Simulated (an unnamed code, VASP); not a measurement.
This is a calculation of Ge for VASP 6.6.1.

The input INCAR:

```
SYSTEM = Ge
ALGO = Normal
EDIFF = 1E-6
EDIFFG = -0.02
ENCUT = 600
GGA = PE
IBRION = 2
ISIF = 3
ISMEAR = -1
LASPH = .TRUE.
LCHARG = .FALSE.
LREAL = .FALSE.
LWAVE = .FALSE.
NELM = 60
NSW = 80
PREC = Accurate
SIGMA = 0.05
```

The input KPOINTS:

```
k-points
0
G
  11 11 11
  0 0 0
```

File POSCAR:

```
Ge
1.0
   -2.5744897190      2.5744897190      1.3974126432
    2.5744897190     -2.5744897190      1.3974126432
    2.5744897190      2.5744897190     -1.3974126432
Ge
2
Direct
    0.5000000000      0.5000000000      0.0000000000
    0.2500000000      0.7500000000      0.5000000000
```

Potentials or basis: VASP PAW PBE potentials, release 64 (Ge_d).

Run with:

```bash
$ cat potpaw_PBE.64/Ge_d/POTCAR > POTCAR
$ mpirun -np 1 vasp_std > vasp.out
```

**Question.** Translate it to the unnamed code. Potentials there: all-electron LAPW, scalar-relativistic.

**Answer.** As run (the cutoff follows the program's own potentials):

Contents of input.yaml:

```yaml
crystal:
  lattice:
    - [-2.574489719, 2.574489719, 1.3974126432]
    - [2.574489719, -2.574489719, 1.3974126432]
    - [2.574489719, 2.574489719, -1.3974126432]
  atoms:
    - { symbol: Ge, position: [0.5, 0.5, 0.0] }
    - { symbol: Ge, position: [0.25, 0.75, 0.5] }
kpoints:
  mp_grid: { grid: [11, 11, 11] }
scf:
  occupations: { method: fermi_dirac, width: 0.05 }
hamiltonian:
  xc: pbe
  pseudopotentials: { kind: all_electron, lapw: { basis_error: 0.001 } }
output:
  forces: true
  stress: true
relax:
  f_tol: 0.02
  max_steps: 60
  cell: {}
```

Potentials or basis: all-electron LAPW, scalar-relativistic.

Launch:

```console
$ dft run input.yaml --threads 1 --pin off --max-ram 3072MiB --backend cpu --events-out ev --progress --plain --runs-dir out
```

Both were run:

|  | VASP | unnamed code | unnamed code less VASP |
| --- | --- | --- | --- |
| relaxed volume (Å³/atom) | 19.33 | 19.33 | -0.001 |
| relaxed length of the cell vector where the two differ most in proportion (Å) | 3.958 | 3.959 | +0.0016 |

The unnamed code ran all-electron here, and VASP with PAW potentials.

Time and hardware:

|  | VASP | unnamed code |
| --- | --- | --- |
| wall time | not given | 88 s |
| run on | 1 core | 1 thread |
| processor | Intel Xeon 6975P-C (Granite Rapids) | Arm Neoverse V1 |
| launch command | `mpirun -np 1 vasp_std > vasp.out` | `dft run input.yaml --threads 1 --pin off --max-ram 3072MiB --backend cpu --events-out ev --progress --plain --runs-dir out` |

Each time is that of a single run on a shared host, so it is rough. The unnamed code's time covers its whole relaxation, of 6 steps. The unnamed code was a development build.
